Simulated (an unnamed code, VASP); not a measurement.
One calculation of LaGa2, two programs

File INCAR:

```
SYSTEM = LaGa2
  PREC = Accurate
  ENCUT = 600
  EDIFF = 1E-6
  ISMEAR = -1
  SIGMA = 0.08
  LREAL = .False.
  LASPH = .True.
  NELM = 100
  ALGO = Normal
  ISIF = 3
  LWAVE = .False.
  LCHARG = .False.
  IBRION = 2
  NSW = 100
  EDIFFG = -0.005
```

The input KPOINTS:

```
Automatic mesh
0
Gamma
  10 10 8
  0 0 0
```

The input POSCAR:

```
LaGa2
1.0
    4.4059334785      0.0000000000      0.0000000000
   -2.2029667392      3.8156503198      0.0000000000
    0.0000000000      0.0000000000      4.8465268263
La Ga
1 2
Direct
    0.0000000000      0.0000000000      0.0000000000
    0.3333333333      0.6666666667      0.5000000000
    0.6666666667      0.3333333333      0.5000000000
```

Input for the unnamed code:

```yaml
crystal:
  lattice:
    - [4.4059334785, 0.0, 0.0]
    - [-2.2029667392, 3.8156503198, 0.0]
    - [0.0, 0.0, 4.8465268263]
  atoms:
    - { symbol: La, position: [0.0, 0.0, 0.0] }
    - { symbol: Ga, position: [0.3333333333, 0.6666666667, 0.5] }
    - { symbol: Ga, position: [0.6666666667, 0.3333333333, 0.5] }
kpoints:
  mp_grid: { grid: [10, 10, 8] }
scf:
  occupations: { method: fermi_dirac, width: 0.08 }
hamiltonian:
  xc: lda
  pseudopotentials: { kind: paw }
output:
  forces: true
  stress: true
relax:
  f_tol: 0.005
  max_steps: 80
  cell: {}
```

Alike in both runs: task relaxation of cell and atoms; functional LDA; k mesh 10 × 10 × 8; occupations fermi-dirac, width 0.08 eV; no spin polarisation.

|  | VASP | unnamed code |
| --- | --- | --- |
| version | VASP 6.6.1 | unnamed code |
| potentials or method | VASP PAW LDA potentials, release 64 (La, Ga_d) | PAW with the unnamed code's default frozen-core files, scalar-relativistic |
| plane-wave cutoff (eV) | 600 | 420 |
| valence electrons in the cell | 37 | 37 |

The unnamed code gave:

- relaxed volume (Å³/atom): 22.40
- relaxed cell length with the largest relative difference (Å): 4.226

Q: Which values does VASP return?

A: Relaxed volume (Å³/atom): 22.42; relaxed cell length with the largest relative difference (Å): 4.230.

LDA's correlation is that of Perdew and Zunger in VASP and of Perdew and Wang (1992) in the unnamed code.

Spin-orbit coupling is off throughout. Noted on VASP's run: the volume moved by over 15 %.

Run times:

|  | unnamed code | VASP |
| --- | --- | --- |
| wall time | 44 s | not given |
| run on | 1 thread | 1 core |
| processor | Arm Neoverse V2 | Intel Xeon 6975P-C |
| launch command | `dft run input.yaml --threads 1 --pin off --max-ram 3072MiB --backend cpu --events-out ev --progress --plain --runs-dir out` | `mpirun -np 1 vasp_std > vasp.out` |

Each time is that of a single run on a host shared with other jobs, which can slow it. The unnamed code's time covers its whole relaxation, of 6 steps. The unnamed code was a development build.
